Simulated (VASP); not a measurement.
# SnSe2 (P-3m1) in VASP: settings compared, part 2 of 2

VASP 6.6.1. The steps go on from the part before.

## (5) Relaxation of cell and atoms, r2SCAN+D3(BJ)

This run uses another cell than the first one, of 25.73 Å³/atom.

File POSCAR:

```
SnSe2
1.0
    3.8110000000      0.0000000000      0.0000000000
   -1.9055000000      3.3004228138      0.0000000000
    0.0000000000      0.0000000000      6.1360000000
Sn Se
1 2
Direct
    0.0000000000      0.0000000000      0.0000000000
    0.6666666667      0.3333333333      0.7510000000
    0.3333333333      0.6666666667      0.2490000000
```

File INCAR.step1:

```
PREC     = Accurate       # precision mode
ENCUT    = 600            # plane-wave cutoff, eV
ISMEAR   = -1             # smearing method
SIGMA    = 0.05           # smearing width, eV
LREAL    = False          # projectors in reciprocal space
LASPH    = True           # aspherical terms in the spheres
NELM     = 80             # most SCF steps
GGA      = PE             # functional
ALGO     = Normal         # electronic algorithm
EDIFF    = 1E-4           # SCF threshold, eV
LWAVE    = True           # write WAVECAR
LCHARG   = False          # write CHGCAR
```

File INCAR.step2:

```
PREC     = Accurate       # precision mode
ENCUT    = 600            # plane-wave cutoff, eV
EDIFF    = 1E-6           # SCF threshold, eV
ISMEAR   = -1             # smearing method
SIGMA    = 0.05           # smearing width, eV
LREAL    = False          # projectors in reciprocal space
LASPH    = True           # aspherical terms in the spheres
NELM     = 80             # most SCF steps
ALGO     = Normal         # electronic algorithm
ISIF     = 3              # what is computed and relaxed
LWAVE    = False          # write WAVECAR
LCHARG   = False          # write CHGCAR
METAGGA  = R2SCAN         # meta-GGA
LMIXTAU  = True         
IVDW     = 12             # dispersion correction
VDW_S6   = 1.0          
VDW_S8   = 0.78981345   
VDW_A1   = 0.49484001   
VDW_A2   = 5.73083694   
IBRION   = 2              # ionic algorithm
NSW      = 60             # ionic steps
EDIFFG   = -0.01          # ionic threshold
ISTART   = 1
```

File KPOINTS:

```
Automatic mesh
0
Gamma
  8 8 5
```

Potentials or basis: VASP PAW PBE potentials, release 64 (Sn_d, Se).

Command:

```sh
$ cat potpaw_PBE.64/Sn_d/POTCAR potpaw_PBE.64/Se/POTCAR > POTCAR
$ cp INCAR.step1 INCAR
$ mpirun -np 1 vasp_std > vasp.out
$ cp INCAR.step2 INCAR
$ mpirun -np 1 vasp_std > vasp.out
```

OUTCAR:

```text
PREC = Accurate
   ENCUT = 600
   EDIFF = 1E-6
   ISMEAR = -1
   LREAL = False
   LASPH = True
   NELM = 80
   ISIF = 3
   METAGGA = R2SCAN
   IVDW = 12
   IBRION = 2
   NSW = 60
   EDIFFG = -0.01
   ISTART = 1
 IVDW          = 12

 ion  position               nearest neighbor table
   1  0.000  0.000  0.000-   2 2.68   3 2.68   3 2.68   2 2.68   2 2.68   3 2.68
   2  0.667  0.333  0.751-   1 2.68   1 2.68   1 2.68
   3  0.333  0.667  0.249-   1 2.68   1 2.68   1 2.68

  LATTYP: Found a hexagonal cell.
 ALAT       =     3.8110000000
 C/A-ratio  =     1.6100760955

  Lattice vectors:

 A1 = (   3.8110000000,   0.0000000000,   0.0000000000)
 A2 = (  -1.9055000000,   3.3004228138,   0.0000000000)
 A3 = (   0.0000000000,   0.0000000000,   6.1360000000)

Analysis of symmetry for initial positions (statically):
=====================================================================
 Subroutine PRICEL returns:
 Original cell was already a primitive cell.

 Routine SETGRP: Setting up the symmetry group for a
 hexagonal supercell.

 Subroutine GETGRP returns: Found 12 space group operations
 (whereof 12 operations were pure point group operations)
 out of a pool of 24 trial point group operations.

The static configuration has the point symmetry D_3d.

Analysis of symmetry for dynamics (positions and initial velocities):
=====================================================================
 Subroutine PRICEL returns:
[... 157 lines left out ...]
  free energy    TOTEN  =       -54.58618072 eV

  energy without entropy =      -54.58617931  energy(sigma->0) =      -54.58618002

 E-fermi :   4.4429     XC(G=0): -10.0063

 val. band max:        3.8805724802   @ k =   0.1250   0.0000   0.0000
 cond. band min:       4.9773080637   @ k =   0.5000   0.0000   0.4000
 fundamental gap:      1.0967355835
 Fermi energy:         4.4429457730

 k-point     1 :       0.0000    0.0000    0.0000
  band No.  band energies     occupation
      1     -18.0450      2.00000
      2     -18.0449      2.00000
      3     -17.9845      2.00000
      4     -17.9725      2.00000
      5     -17.9725      2.00000
      6     -10.6304      2.00000
[... 587 lines left out ...]
  FREE ENERGIE OF THE ION-ELECTRON SYSTEM (eV)
  ---------------------------------------------------
  free  energy   TOTEN  =       -55.1216767297 eV

  energy  without entropy=      -55.1216736266  energy(sigma->0) =      -55.12167518

[... ionic steps 4 to 8 ...]

--------------------------------------- Ionic step        9  -------------------------------------------

 number of electron      25.9999999 magnetization

------------------------ aborting loop because EDIFF is reached ----------------------------------------
[... 77 lines left out ...]
--------------------------------------- Ionic step       11  -------------------------------------------

 number of electron      25.9999999 magnetization

 Free energy of the ion-electron system (eV)
  ---------------------------------------------------
  ext. energy  EPLUGINS =         0.00000000
  ---------------------------------------------------
  free energy    TOTEN  =       -54.62750320 eV

  energy without entropy =      -54.62749956  energy(sigma->0) =      -54.62750138

 E-fermi :   4.1161     XC(G=0):  -9.9043

 val. band max:        3.5792082820   @ k =   0.1250   0.0000   0.2000
 cond. band min:       4.5915105321   @ k =   0.5000   0.0000   0.4000
 fundamental gap:      1.0123022501
 Fermi energy:         4.1160564022

 k-point     1 :       0.0000    0.0000    0.0000
  band No.  band energies     occupation
      1     -18.2631      2.00000
      2     -18.2630      2.00000
      3     -18.2069      2.00000
      4     -18.1992      2.00000
      5     -18.1992      2.00000
      6     -10.6497      2.00000
[... 505 lines left out ...]
  FREE ENERGIE OF THE ION-ELECTRON SYSTEM (eV)
  ---------------------------------------------------
  free  energy   TOTEN  =       -55.1233180496 eV

  energy  without entropy=      -55.1233144125  energy(sigma->0) =      -55.12331623

 reached required accuracy - stopping structural energy minimisation
```

OSZICAR.step1:

```text
N       E                     dE             d eps       ncg     rms          rms(c)
DAV:   1     0.206285509600E+03    0.20629E+03   -0.13547E+04  1360   0.192E+03
DAV:   2     0.110283104887E+02   -0.19526E+03   -0.19203E+03  1433   0.417E+02
DAV:   3    -0.112628615255E+02   -0.22291E+02   -0.21384E+02  1751   0.125E+02
DAV:   4    -0.120068259346E+02   -0.74396E+00   -0.74320E+00  1617   0.235E+01
DAV:   5    -0.120220617492E+02   -0.15236E-01   -0.15231E-01  2137   0.355E+00    0.523E+00
DAV:   6    -0.117670009294E+02    0.25506E+00   -0.60215E-01  2041   0.886E+00    0.340E+00
DAV:   7    -0.117461301834E+02    0.20871E-01   -0.17657E-01  1719   0.306E+00    0.100E+00
DAV:   8    -0.117458591372E+02    0.27105E-03   -0.13909E-02  1714   0.131E+00    0.282E-01
DAV:   9    -0.117463535438E+02   -0.49441E-03   -0.15188E-03  1622   0.325E-01    0.835E-02
DAV:  10    -0.117463601243E+02   -0.65804E-05   -0.11445E-04  1361   0.971E-02
   1 F= -.11746360E+02 E0= -.11746350E+02  d E =-.207457E-04
```

Run time: 11 min. Hardware: 1 thread of Intel Xeon 6975P-C (Granite Rapids), shared host; peak memory 0.27 GiB.

What came out:

```
Free energy                           : -55.1233 eV
Relaxed volume                        : 26.37 Å³/atom
Relaxed cell                          : a = 3.827 Å, b = 3.827 Å, c = 6.238 Å, α = 90.00°, β = 90.00°, γ = 120.00°
Space group after relaxing (to 0.1 Å) : P-3m1 (No. 164)
Energy gained by relaxing             : 9.6 meV/atom
Ionic steps                           : 11
Pressure after relaxing               : 0.0 GPa
Largest force after relaxing          : 0.003 eV/Å
Band gap on the k mesh                : 1.01 eV (least direct gap 1.54 eV)
Dispersion energy per atom            : -0.165 eV
```

Forces on the atoms (eV/Å):
```
Sn   0.000  0.000  0.000
Se   0.000  0.000 -0.003
Se   0.000  0.000  0.003
```

The path:
| step | energy change (eV) | largest force (eV/Å) | pressure (GPa) | volume (Å³) |
| --- | --- | --- | --- | --- |
| 1 | 0.0000 | 0.5387 | 2.58 | 77.18 |
| 2 | -0.0046 | 0.3322 | -2.44 | 81.89 |
| 3 | -0.0272 | 0.0628 | -0.22 | 79.58 |
| 4 | -0.0272 | 0.0717 | -0.17 | 79.54 |
| 5 | -0.0286 | 0.0341 | -0.05 | 79.28 |
| 6 | -0.0288 | 0.0136 | 0.01 | 79.14 |
| 7 | -0.0288 | 0.0118 | 0.02 | 79.13 |
| 8 | -0.0288 | 0.0038 | -0.03 | 79.16 |
| 9 | -0.0288 | 0.0019 | -0.03 | 79.16 |
| 10 | -0.0288 | 0.0024 | -0.03 | 79.14 |
| 11 | -0.0289 | 0.0031 | -0.04 | 79.10 |

Final structure:
```
Sn Se
1.0
     3.82651    0.00000    0.00000
    -1.91326    3.31386    0.00000
     0.00000    0.00000    6.23773
Sn Se
1 2
Direct
  0.00000 0.00000 0.00000
  0.66667 0.33333 0.74762
  0.33333 0.66667 0.25238
```

Caveat: the PAW data sets were made with another functional, which shifts forces and pressure a little; spin-orbit coupling is left out, which moves the levels of the heavy elements. Zero-point motion and thermal expansion aren't in these numbers.

## (6) Overview

| task | level | cell | cutoff (eV) | gap on the mesh (eV) | pressure (GPa) | relaxed volume (Å³/atom) | largest force (eV/Å) |
| --- | --- | --- | --- | --- | --- | --- | --- |
| single point | revPBE | a = 3.902, b = 3.902, c = 8.911 Å, angles 90.0, 90.0, 120.0°, 3 atoms, atomic positions A | 520 | 0.83 | 0.0 | - | 0.01 |
| single point | r2SCAN+D3(BJ) | a = 3.825, b = 3.825, c = 6.223 Å, angles 90.0, 90.0, 120.0°, 3 atoms, atomic positions B | 520 | 1.01 | 0.1 | - | 0.02 |
| relaxation of cell and atoms | revPBE | relaxed from a = 3.811, b = 3.811, c = 6.136 Å, angles 90.0, 90.0, 120.0°, 3 atoms, atomic positions C | 600 | 0.83 | 0.0 | 36.55 | 0.01 |
| relaxation of cell and atoms | r2SCAN+D3(BJ) | relaxed from a = 3.811, b = 3.811, c = 6.136 Å, angles 90.0, 90.0, 120.0°, 3 atoms, atomic positions C | 600 | 1.01 | 0.0 | 26.37 | - |

Alike in all rows: potentials or basis VASP PAW PBE potentials, release 64 (Sn_d, Se); no spin polarisation; k mesh 8 × 8 × 5; smearing fermi-dirac 0.05 eV.

Caveats: the PAW data sets were made with another functional, which shifts forces and pressure a little; spin-orbit coupling is left out, which moves the levels of the heavy elements; the volume moved by over 15 % at a fixed basis, so the end points are rough (at least some runs); this functional lacks dispersion, which binds layers or chains, so the pressure and a relaxed spacing across them are unreliable (at least some runs).

Total energies depend on the potentials used, so only differences within one code and one set of settings carry meaning.
